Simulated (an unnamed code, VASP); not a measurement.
**One calculation of Sb, two programs**

```
Sb
1.0
     2.14560    1.23876    3.65874
    -2.14560    1.23876    3.65874
     0.00000   -2.47753    3.65874
Sb
2
Cartesian
  0.0000 0.0000 2.5897
  0.0000 0.0000 8.3865
```

Alike in both runs: task single point; functional LDA; k mesh 9 × 9 × 9; occupations gaussian, width 0.1 eV; no spin polarisation.

```csv
,VASP,unnamed code
version,VASP 6.6.1,unnamed code
potentials or method,"VASP PAW LDA potentials, release 64 (Sb), cutoff 520 eV","plane waves (420 eV) with PAW, scalar-relativistic"
valence electrons in the cell,10,30
```

The unnamed code gave:

* pressure (GPa): 0.0
* traceless stress, the component that is largest in VASP (GPa): -0.03

Question: Which values does VASP return?

Answer: Pressure (GPa): 0.3; traceless stress, the component that is largest in VASP (GPa): -0.08.

LDA's correlation is that of Perdew and Zunger in VASP and of Perdew and Wang (1992) in the unnamed code. VASP's potentials hold 10 valence electrons a cell and the unnamed code's 30, so a difference there can come from the potentials and not from the codes.

Spin-orbit coupling is off throughout.

Time and hardware:

- unnamed code: 4 s of wall time on 2 threads of an Intel Xeon Platinum 8259CL (Skylake/Cascade Lake), started by `dft run input.yaml --threads 2 --pin off --max-ram 5120MiB --backend cpu --events-out ev --progress --plain --runs-dir out`.

Each time is that of a single run on a host shared with other jobs, which can slow it. A time includes anything else that the run computed. The unnamed code was a development build. These times show the scale of the cost.
